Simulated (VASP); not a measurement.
# V2BN in VASP: notebook

Runs on V2BN. Level: PBE. Tasks: single point.

All numbers are computed with VASP 6.6.1; they aren't measurements. Logs are shortened: lines on timing, memory, paths and dates and some standing lists are left out, and cuts for length are marked.

### 1 The cell of the first run

The structure is tetragonal, space group P4/mmm (No. 123). The conventional cell has a = 3.778 Å, b = 3.778 Å, c = 2.936 Å, α = 90.00°, β = 90.00°, γ = 90.00°. V (site symmetry mmm) has 2 N at 1.89 Å and 4 B at 2.39 Å within 2.5 Å. B (site symmetry 4/mmm) has 8 V at 2.39 Å and 2 B at 2.94 Å and 8 N at 3.05 Å within 3.2 Å. N (site symmetry 4/mmm) has 4 V at 1.89 Å within 2.5 Å.

The cell was built from a structure type or drawn by symmetry, and may not be a known phase.

### 2 Single point, PBE

Contents of INCAR:

```
PREC = Accurate
ENCUT = 520
EDIFF = 1E-7
ISMEAR = 0
SIGMA = 0.1
LREAL = F
LASPH = T
NELM = 60
ALGO = Normal
ISIF = 2
LWAVE = F
LCHARG = F
GGA = PE
NBANDS = 25
```

Contents of KPOINTS:

```
Automatic mesh
0
Gamma
  12 12 16
```

Contents of POSCAR:

```
V2BN
1.0
    3.7777717834      0.0000000000      0.0000000000
    0.0000000000      3.7777717834      0.0000000000
    0.0000000000      0.0000000000      2.9355254616
V B N
2 1 1
Direct
    0.5000000000      0.0000000000      0.0000000000
    0.0000000000      0.5000000000      0.0000000000
    0.5000000000      0.5000000000      0.5000000000
    0.0000000000      0.0000000000      0.0000000000
```

Potentials or basis: VASP PAW PBE potentials, release 64 (V_sv, B, N).

Launch:

```console
> cat potpaw_PBE.64/V_sv/POTCAR potpaw_PBE.64/B/POTCAR potpaw_PBE.64/N/POTCAR > POTCAR
> mpirun -np 1 vasp_std > vasp.out
```

OUTCAR:

```text
PREC = Accurate
   ENCUT = 520
   EDIFF = 1E-7
   ISMEAR = 0
   LREAL = F
   LASPH = T
   NELM = 60
   ISIF = 2
   GGA = PE

 ion  position               nearest neighbor table
   1  0.500  0.000  0.000-   4 1.89   4 1.89   3 2.39   3 2.39   3 2.39   3 2.39   2 2.67   2 2.67
                             2 2.67   2 2.67
   2  0.000  0.500  0.000-   4 1.89   4 1.89   3 2.39   3 2.39   3 2.39   3 2.39   1 2.67   1 2.67
                             1 2.67   1 2.67
   3  0.500  0.500  0.500-   1 2.39   2 2.39   1 2.39   2 2.39   1 2.39   1 2.39   2 2.39   2 2.39

   4  0.000  0.000  0.000-   1 1.89   2 1.89   2 1.89   1 1.89

  LATTYP: Found a simple tetragonal cell.
 ALAT       =     3.7777717834
 C/A-ratio  =     0.7770520905

  Lattice vectors:

 A1 = (   3.7777717834,   0.0000000000,   0.0000000000)
 A2 = (   0.0000000000,   3.7777717834,   0.0000000000)
 A3 = (   0.0000000000,   0.0000000000,   2.9355254616)

Analysis of symmetry for initial positions (statically):
=====================================================================
 Subroutine PRICEL returns:
 Original cell was already a primitive cell.

 Routine SETGRP: Setting up the symmetry group for a
 simple tetragonal supercell.

 Subroutine GETGRP returns: Found 16 space group operations
 (whereof 16 operations were pure point group operations)
 out of a pool of 16 trial point group operations.

The static configuration has the point symmetry D_4h.

Analysis of symmetry for dynamics (positions and initial velocities):
=====================================================================
 Subroutine PRICEL returns:
 Original cell was already a primitive cell.

 Routine SETGRP: Setting up the symmetry group for a
 simple tetragonal supercell.

 Subroutine GETGRP returns: Found 16 space group operations
 (whereof 16 operations were pure point group operations)
 out of a pool of 16 trial point group operations.

The dynamic configuration has the point symmetry D_4h.

 Subroutine INISYM returns: Found 16 space group operations
 (whereof 16 operations are pure point group operations),
 and found     1 'primitive' translations

----------------------------------------------------------------------------------------

                                     Primitive cell

  volume of cell :      41.8945

  direct lattice vectors                    reciprocal lattice vectors
     3.777771783  0.000000000  0.000000000     0.264706302  0.000000000  0.000000000
     0.000000000  3.777771783  0.000000000     0.000000000  0.264706302  0.000000000
     0.000000000  0.000000000  2.935525462     0.000000000  0.000000000  0.340654514

  length of vectors
     3.777771783  3.777771783  2.935525462     0.264706302  0.264706302  0.340654514

  position of ions in fractional coordinates (direct lattice)
     0.500000000  0.000000000  0.000000000
     0.000000000  0.500000000  0.000000000
     0.500000000  0.500000000  0.500000000
     0.000000000  0.000000000  0.000000000

  ion indices of the primitive-cell ions
   primitive index   ion index
                 1           1
                 2           2
                 3           3
                 4           4

----------------------------------------------------------------------------------------

 KPOINTS: Automatic mesh

Automatic generation of k-mesh.
 Grid dimensions read from file:
 generate k-points for:   12   12   16

 Generating k-lattice:

  Cartesian coordinates                     Fractional coordinates (reciprocal lattice)
     0.022058859  0.000000000  0.000000000     0.083333333  0.000000000  0.000000000
     0.000000000  0.022058859  0.000000000     0.000000000  0.083333333  0.000000000
     0.000000000  0.000000000  0.021290907     0.000000000  0.000000000  0.062500000

  Length of vectors
     0.022058859  0.022058859  0.021290907

  Shift w.r.t. Gamma in fractional coordinates (k-lattice)
     0.000000000  0.000000000  0.000000000

 Subroutine IBZKPT returns following result:
 ===========================================

 Found    252 irreducible k-points:

 Following reciprocal coordinates:
            Coordinates               Weight
  0.000000  0.000000  0.000000      1.000000
  0.083333  0.000000  0.000000      4.000000
  0.166667  0.000000  0.000000      4.000000
  0.250000  0.000000  0.000000      4.000000
  0.333333  0.000000  0.000000      4.000000
  0.416667  0.000000  0.000000      4.000000
[... 16 lines left out ...]
  0.333333  0.333333  0.000000      4.000000
  0.416667  0.333333  0.000000      8.000000
 [... further k-points ...]
   k-points           NKPTS =    252   k-points in BZ     NKDIM =    252   number of bands    NBANDS=     25
   number of dos      NEDOS =    301   number of ions     NIONS =      4
   total plane-waves  NPLWV =  18816
   dimension x,y,z NGX =    28 NGY =   28 NGZ =   24
   dimension x,y,z NGXF=    56 NGYF=   56 NGZF=   48
   ions per type =               2   1   1
[... 68 lines left out ...]
  band No.  band energies     occupation
      1     -56.0832      2.00000
      2     -55.9522      2.00000
      3     -30.1462      2.00000
      4     -30.1462      2.00000
      5     -29.8734      2.00000
      6     -29.7754      2.00000
[... 17 lines left out ...]
     24      11.4606      0.00000
     25      12.1999      0.00000

 k-point     2 :       0.0833    0.0000    0.0000
  band No.  band energies     occupation
      1     -56.0810      2.00000
      2     -55.9544      2.00000
      3     -30.1421      2.00000
      4     -30.1402      2.00000
      5     -29.8717      2.00000
      6     -29.7770      2.00000
[... 17 lines left out ...]
     24      11.4696      0.00000
     25      12.3851      0.00000

 k-point     3 :       0.1667    0.0000    0.0000
  band No.  band energies     occupation
      1     -56.0743      2.00000
      2     -55.9608      2.00000
      3     -30.1302      2.00000
      4     -30.1231      2.00000
      5     -29.8665      2.00000
      6     -29.7816      2.00000
[... 17 lines left out ...]
     24      11.4924      0.00000
     25      12.8439      0.00000

 k-point     4 :       0.2500    0.0000    0.0000
  band No.  band energies     occupation
      1     -56.0638      2.00000
      2     -55.9711      2.00000
      3     -30.1121      2.00000
      4     -30.0975      2.00000
      5     -29.8584      2.00000
      6     -29.7891      2.00000
[... 17 lines left out ...]
     24      11.8714      0.00000
     25      13.4112      0.00000

 k-point     5 :       0.3333    0.0000    0.0000
  band No.  band energies     occupation
      1     -56.0501      2.00000
      2     -55.9845      2.00000
      3     -30.0912      2.00000
      4     -30.0686      2.00000
      5     -29.8479      2.00000
      6     -29.7989      2.00000
[... 17 lines left out ...]
     24      12.2642      0.00000
     25      13.6501      0.00000

 k-point     6 :       0.4167    0.0000    0.0000
  band No.  band energies     occupation
      1     -56.0342      2.00000
      2     -56.0003      2.00000
      3     -30.0733      2.00000
      4     -30.0444      2.00000
      5     -29.8358      2.00000
      6     -29.8104      2.00000
[... 17 lines left out ...]
     24      12.5058      0.00000
     25      13.6965      0.00000
[... 393 lines left out ...]
 k-point    21 :       0.4167    0.2500    0.0000
  band No.  band energies     occupation
      1     -56.0287      2.00000
      2     -56.0047      2.00000
      3     -30.2963      2.00000
      4     -29.8955      2.00000
      5     -29.8313      2.00000
      6     -29.8207      2.00000
[... 17 lines left out ...]
     24      14.4834      0.00000
     25      14.9873      0.00000

 k-point    22 :       0.5000    0.2500    0.0000
  band No.  band energies     occupation
      1     -56.0168      2.00000
      2     -56.0166      2.00000
      3     -30.3015      2.00000
      4     -29.9065      2.00000
      5     -29.8223      2.00000
      6     -29.8221      2.00000
[... 17 lines left out ...]
     24      14.5330      0.00000
     25      15.1160      0.00000

 k-point    23 :       0.3333    0.3333    0.0000
  band No.  band energies     occupation
      1     -56.0331      2.00000
      2     -56.0003      2.00000
      3     -30.3231      2.00000
      4     -29.9104      2.00000
      5     -29.8344      2.00000
      6     -29.8099      2.00000
[... 17 lines left out ...]
     24      14.9703      0.00000
     25      15.0492      0.00000

 k-point    24 :       0.4167    0.3333    0.0000
  band No.  band energies     occupation
      1     -56.0250      2.00000
      2     -56.0080      2.00000
      3     -30.3497      2.00000
      4     -29.9401      2.00000
      5     -29.8282      2.00000
      6     -29.8155      2.00000
[... 17 lines left out ...]
     24      15.1327      0.00000
     25      15.3704      0.00000

 [... further k-points ...]

------------------------ aborting loop because EDIFF is reached ----------------------------------------

  FORCE on cell =-STRESS in cart. coord.  units (eV):
  Direction    XX          YY          ZZ          XY          YZ          ZX
  --------------------------------------------------------------------------------------
  -------------------------------------------------------------------------------------
  Total        0.1989975      0.1989975      0.0068679      0.0000000     -0.0000000      0.0000000
  in kB        7.6102864      7.6102864      0.2626488      0.0000000     -0.0000000      0.0000000
  external PRESSURE =       5.1610739 kB  Pullay stress =       0.0000000 kB

 VOLUME and BASIS-vectors are now :
 -----------------------------------------------------------------------------
  energy-cutoff  :      520.00
  volume of cell :       41.89
      direct lattice vectors                 reciprocal lattice vectors
     3.777771783  0.000000000  0.000000000     0.264706302  0.000000000  0.000000000
     0.000000000  3.777771783  0.000000000     0.000000000  0.264706302  0.000000000
     0.000000000  0.000000000  2.935525462     0.000000000  0.000000000  0.340654514

 POSITION                                       TOTAL-FORCE (eV/Angst)
 -----------------------------------------------------------------------------------
      1.88889      0.00000      0.00000         0.000000      0.000000      0.000000
      0.00000      1.88889      0.00000         0.000000      0.000000      0.000000
      1.88889      1.88889      1.46776         0.000000      0.000000      0.000000
      0.00000      0.00000      0.00000         0.000000      0.000000      0.000000
 -----------------------------------------------------------------------------------
    total drift:                                0.000000      0.000000     -0.000000

  FREE ENERGIE OF THE ION-ELECTRON SYSTEM (eV)
  ---------------------------------------------------
  free  energy   TOTEN  =       -34.4012569611 eV

  energy  without entropy=      -34.3803197936  energy(sigma->0) =      -34.39078838
```

Wall time 100 s (1 thread of Intel Xeon 6975P-C (Granite Rapids), shared host); peak memory 0.34 GiB.

What came out:

```
Free energy            : -34.4013 eV
Pressure               : 0.5 GPa
Band gap on the k mesh : zero (bands 17 and 18 overlap by 0.74 eV)
```

Levels at points of the mesh, in eV from the Fermi level:
```
           k point  band 15  band 16  band 17  band 18  band 19  band 20
(0.00, 0.00, 0.00)    -1.07    -0.68     0.23     0.23     1.48     1.48
(0.50, 0.00, 0.00)    -1.73    -1.15    -0.36     0.14     0.92     0.93
(0.50, 0.50, 0.00)    -3.22    -1.44    -0.48    -0.48     1.87     1.90
(0.00, 0.00, 0.50)    -2.24    -2.01    -1.79     0.56     0.56     1.69
(0.50, 0.00, 0.50)    -2.38    -0.55    -0.15     0.87     1.20     2.43
(0.50, 0.50, 0.50)    -0.68    -0.68    -0.35    -0.35     1.08     1.24
```

Caveat: the run has no spin polarisation. With open d or f shells a metallic result of PBE can be an artefact of self-interaction; +U or a hybrid may open a gap.

### 3 Single point, PBE

Contents of INCAR:

```
SYSTEM = V2BN
PREC     = Accurate       ! precision mode
ENCUT    = 520            ! plane-wave cutoff, eV
EDIFF    = 1E-7           ! SCF threshold, eV
ISMEAR   = 0              ! smearing method
SIGMA    = 0.2            ! smearing width, eV
LREAL    = .False.        ! projectors in reciprocal space
LASPH    = .True.         ! aspherical terms in the spheres
NELM     = 100            ! most SCF steps
ALGO     = Normal         ! electronic algorithm
ISIF     = 2              ! what is computed and relaxed
LWAVE    = .False.        ! write WAVECAR
LCHARG   = .False.        ! write CHGCAR
GGA      = PE             ! functional
NBANDS   = 44             ! bands
```

Contents of KPOINTS:

```
Automatic mesh
0
Gamma
  8 6 4
  0 0 0
```

Contents of POSCAR:

```
V2BN
1.0
    0.0000000000      0.0000000000     -2.9355254616
    0.0000000000     -3.7777717834      0.0000000000
   -7.5555435667      0.0000000000      0.0000000000
V B N
4 2 2
Direct
    0.0000000000      1.0000000000      0.7500000000
    0.0000000000      1.0000000000      0.2500000000
    0.0000000000      0.5000000000      1.0000000000
    0.0000000000      0.5000000000      0.5000000000
    0.5000000000      0.5000000000      0.7500000000
    0.5000000000      0.5000000000      0.2500000000
    0.0000000000      1.0000000000      0.5000000000
    0.0000000000      1.0000000000      0.0000000000
```

Potentials or basis: VASP PAW PBE potentials, release 64 (V_sv, B, N).

Launch:

```console
> cat potpaw_PBE.64/V_sv/POTCAR potpaw_PBE.64/B/POTCAR potpaw_PBE.64/N/POTCAR > POTCAR
> mpirun -np 1 vasp_std > vasp.out
```

Wall time 93 s (1 thread of Intel Xeon 6975P-C (Granite Rapids), shared host); peak memory 0.3 GiB.

It converged, with:

```yaml
Free_energy: -68.8633 eV
Pressure: 0.6 GPa
Band_gap_on_the_k_mesh: zero (bands 34 and 35 overlap by 0.67 eV)
```

Stress tensor (GPa, compression positive):
```
 1.16  0.00  0.00
 0.00  1.26  0.00
 0.00  0.00 -0.56
```

Levels at points of the mesh, in eV from the Fermi level:
| k point | band 31 | band 32 | band 33 | band 34 | band 35 | band 36 | band 37 | band 38 |
| --- | --- | --- | --- | --- | --- | --- | --- | --- |
| (0.00, 0.00, 0.00) | -1.07 | -0.67 | -0.35 | 0.14 | 0.23 | 0.23 | 0.93 | 0.93 |
| (0.50, 0.00, 0.00) | -2.01 | -1.79 | -0.55 | -0.15 | 0.56 | 0.56 | 0.87 | 1.21 |
| (0.00, 0.50, 0.00) | -1.44 | -1.14 | -0.48 | -0.48 | -0.36 | 0.14 | 0.92 | 0.93 |
| (0.50, 0.50, 0.00) | -0.68 | -0.55 | -0.35 | -0.35 | -0.15 | 0.87 | 1.09 | 1.20 |
| (0.00, 0.00, 0.50) | -1.48 | -1.48 | 0.03 | 0.03 | 0.43 | 0.43 | 0.55 | 0.55 |
| (0.50, 0.00, 0.50) | -0.75 | -0.75 | -0.31 | -0.31 | 0.08 | 0.08 | 1.36 | 1.36 |
| (0.00, 0.50, 0.50) | -1.02 | -1.02 | -0.75 | -0.75 | -0.21 | -0.21 | 1.51 | 1.51 |
| (0.50, 0.50, 0.50) | -0.70 | -0.70 | 0.07 | 0.07 | 0.12 | 0.12 | 1.43 | 1.43 |

Caveat: the run has no spin polarisation. With open d or f shells a metallic result of PBE can be an artefact of self-interaction; +U or a hybrid may open a gap.

### 4 Single point, PBE

Contents of INCAR:

```
PREC = Accurate
ENCUT = 520
EDIFF = 1E-7
ISMEAR = 0
SIGMA = 0.2
LREAL = False
LASPH = True
NELM = 80
ALGO = Normal
ISIF = 2
LWAVE = False
LCHARG = False
GGA = PE
NBANDS = 44
```

Contents of KPOINTS:

```
regular mesh
0
Gamma
  8 6 4
```

Contents of POSCAR:

```
V2BN
1.0
   -0.0003163591      0.0017464128     -2.9270467711
    0.0061235147     -3.7814092752      0.0020765576
   -7.5588492457      0.0122978333     -0.0006712014
V B N
4 2 2
Direct
   -0.0002138430      0.9999913098      0.7499984841
    0.0002083999      1.0000041490      0.2499983783
   -0.0000058332      0.4999975094      1.0000008018
    0.0000111672      0.5000000728      0.5000021537
    0.4998856577      0.4999974857      0.7500023474
    0.5001219372      0.5000134492      0.2499992434
   -0.0000045524      0.9999992981      0.4999992451
   -0.0000029332      0.9999967261     -0.0000006538
```

Launch:

```console
> cat potpaw_PBE.64/V_sv/POTCAR potpaw_PBE.64/B/POTCAR potpaw_PBE.64/N/POTCAR > POTCAR
> mpirun -np 1 vasp_std > vasp.out
```

Run time: 2.8 min. Hardware: 1 thread of Intel Xeon 6975P-C (Granite Rapids), shared host; peak memory 0.39 GiB.

Results (log left out):

| Property | Result |
| --- | --- |
| Free energy | -68.8642 eV |
| Pressure | 0.6 GPa |
| Band gap on the k mesh | zero (bands 34 and 35 overlap by 0.69 eV) |

Stress tensor (GPa, compression positive):
```
 0.86  0.09 -0.01
 0.09  0.84  0.05
-0.01  0.05  0.06
```

Levels at points of the mesh, in eV from the Fermi level:
| k point | band 31 | band 32 | band 33 | band 34 | band 35 | band 36 | band 37 | band 38 |
| --- | --- | --- | --- | --- | --- | --- | --- | --- |
| (0.00, 0.00, 0.00) | -1.04 | -0.69 | -0.33 | 0.13 | 0.24 | 0.26 | 0.94 | 0.94 |
| (0.50, 0.00, 0.00) | -2.02 | -1.78 | -0.56 | -0.14 | 0.53 | 0.57 | 0.87 | 1.21 |
| (0.00, 0.50, 0.00) | -1.41 | -1.16 | -0.51 | -0.48 | -0.33 | 0.12 | 0.94 | 0.94 |
| (0.50, 0.50, 0.00) | -0.67 | -0.56 | -0.37 | -0.33 | -0.14 | 0.86 | 1.07 | 1.21 |
| (0.00, 0.00, 0.50) | -1.49 | -1.49 | 0.05 | 0.05 | 0.45 | 0.45 | 0.53 | 0.53 |
| (0.50, 0.00, 0.50) | -0.74 | -0.74 | -0.31 | -0.31 | 0.07 | 0.07 | 1.34 | 1.34 |
| (0.00, 0.50, 0.50) | -1.00 | -1.00 | -0.76 | -0.76 | -0.22 | -0.22 | 1.52 | 1.52 |
| (0.50, 0.50, 0.50) | -0.70 | -0.70 | 0.07 | 0.07 | 0.12 | 0.12 | 1.43 | 1.43 |

Caveat: the run has no spin polarisation.

### 5 The runs side by side

| cell | k mesh | smearing | gap on the mesh (eV) | pressure (GPa) |
| --- | --- | --- | --- | --- |
| a = 3.778, b = 3.778, c = 2.936 Å, 4 atoms, atomic positions A | 12 × 12 × 16 | gaussian 0.1 eV | none | 0.5 |
| a = 2.936, b = 3.778, c = 7.556 Å, 8 atoms, atomic positions B | 8 × 6 × 4 | gaussian 0.2 eV | none | 0.6 |
| a = 2.927, b = 3.781, c = 7.559 Å, angles 90.2, 90.0, 90.1°, 8 atoms, atomic positions B | 8 × 6 × 4 | gaussian 0.2 eV | none | 0.6 |

Alike in all rows: task single point; level PBE; potentials or basis VASP PAW PBE potentials, release 64 (V_sv, B, N); no spin polarisation; cutoff (eV) 520.

Caveats: the run has no spin polarisation.

Absolute energies hang on the potentials; compare differences alone.
